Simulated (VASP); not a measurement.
A run of VASP 6.6.1 is set up as follows.

File INCAR:

```
  PREC = Accurate
  ENCUT = 520
  EDIFF = 1E-7
  ISMEAR = -1
  SIGMA = 0.15
  LREAL = F
  LASPH = T
  NELM = 60
  ALGO = Normal
  ISIF = 2
  LWAVE = F
  LCHARG = T
  GGA = PE
  LVHAR = T
  NBANDS = 162
  KPAR = 2
```

KPOINTS

```
Automatic mesh
0
Gamma
  2 2 3
```

File POSCAR:

```
Lu12H
1.0
    7.0200000000      0.0000000000      0.0000000000
   -5.2650000000      9.1192480000      0.0000000000
    0.0000000000      0.0000000000      5.5633500000
Lu H
12 1
Direct
   -0.0519194654     -0.0310113290     -0.0063990222
    0.2045272440      0.2390657651      0.4718200365
   -0.0109231492      0.3426817650      0.0108747427
    0.1607032919      0.5348028697      0.4430244367
    0.0280954384      0.7047730251     -0.0251646939
    0.2177673314      0.9142310857      0.4869548024
    0.5003003998     -0.0016887357      0.0231515184
    0.6737900749      0.2218055699      0.5436292881
    0.5147653105      0.3205417815     -0.0212102420
    0.6678697398      0.5577104603      0.5569126515
    0.4677381272      0.6749898676     -0.0232413923
    0.6920089736      0.8627356115      0.4673622907
    0.0018872519      0.0223264024      0.6391652512
```

Potentials or basis: VASP PAW PBE potentials, release 64 (Lu, H).

Run with:

```bash
$ cat potpaw_PBE.64/Lu/POTCAR potpaw_PBE.64/H/POTCAR > POTCAR
$ mpirun -np 2 vasp_std > vasp.out
```

Question: Predict the band gap on the k mesh.

Answer: Zero (an odd number of electrons rules out a gap without spin polarisation).

Question: What does it give for the pressure?

Answer: 1.4 GPa.

Forces on the atoms (eV/Å):
```
Lu   0.841  1.393 -0.627
Lu  -0.417 -0.945  0.510
Lu   0.643 -0.410 -0.774
Lu  -0.499  1.282  1.442
Lu  -0.089 -1.445  0.673
Lu  -0.766 -0.640  0.757
Lu   0.247  0.594 -0.386
Lu   0.665  0.082 -1.209
Lu  -1.010  0.399  1.141
Lu   0.501 -0.156 -1.510
Lu   0.537 -0.723 -0.147
Lu  -0.933  0.725  0.950
H    0.281 -0.155 -0.820
```

Caveat: the k points lie up to 0.46 Å⁻¹ apart, too coarse for converged energies and pressures of a metal; spin-orbit coupling is left out, which moves the levels of the heavy elements.

Cost: the PBE single point behind this (13 atoms in its input) needed 11 min of wall time on 2 MPI ranks of Intel Xeon Platinum 8559C (Emerald Rapids). The host was shared with other jobs, which can slow a run.
